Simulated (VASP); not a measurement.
Write the native input for VASP 6.6.1 that does the following.

- Task: single point
- Functional: PBE
- Dispersion: D3(BJ)
- Potentials or basis: VASP PAW PBE potentials, release 64 (Sn_d, O)
- Cutoff: 520 eV
- k mesh: 7 × 8 × 1
- Occupations: gaussian, width 0.05 eV
- Spin: no spin polarisation
- Dipole correction: yes
- Further INCAR settings: ALGO = Normal; EDIFF = 1e-06; NBANDS = 50; NELMDL = -8

The structure of SnO lies in POSCAR:

```
SnO
1.0
    3.9397224397      0.0000000000      0.0000000000
    0.0000000000      3.3762906050      0.0000000000
    0.0000000000      0.0000000000     22.8268132960
Sn O
4 4
Direct
    0.1289478484      0.2500000000      0.3138154483
    0.6289478484      0.7500000000      0.1971365841
    0.1289478484      0.0000000000      0.6144884577
    0.6289478484      0.5000000000      0.4978095935
    0.4310521516      0.7500000000      0.2846288212
   -0.0689478484      0.2500000000      0.2263232112
    0.4310521516      0.5000000000      0.5853018306
   -0.0689478484      0.0000000000      0.5269962206
```

This cell differs from its parent crystal: layers slid over each other.

One way to write it, as run:

INCAR

```
SYSTEM = SnO
  PREC = Accurate
  ENCUT = 520
  EDIFF = 1E-6
  ISMEAR = 0
  SIGMA = 0.05
  LREAL = .False.
  LASPH = .True.
  NELM = 120
  ALGO = Normal
  ISIF = 2
  LWAVE = .False.
  LCHARG = .False.
  LDIPOL = .True.
  IDIPOL = 3
  DIPOL = 0.5 0.5 0.406
  GGA = PE
  IVDW = 12
  NBANDS = 50
  GGA_COMPAT = .False.
  NELMDL = -8
```

KPOINTS

```
Automatic mesh
0
Gamma
  7 8 1
  0 0 0
```

Potentials or basis: VASP PAW PBE potentials, release 64 (Sn_d, O).

The run is started by

```bash
$ cat potpaw_PBE.64/Sn_d/POTCAR potpaw_PBE.64/O/POTCAR > POTCAR
$ mpirun -np 1 vasp_std > vasp.out
```

It gave:

* Largest force: 0.178 eV/Å
* Band gap on the k mesh: 2.37 eV (least direct gap 2.48 eV)
* Dispersion energy per atom: -0.165 eV

Caveat: the cell differs from its parent crystal (layers slid over each other); spin-orbit coupling is left out, which moves the levels of the heavy elements.

Wall time 7.6 min on 1 thread of Oxide Virtual Turin-like Processor, on a shared host, peak memory 0.5 GiB.
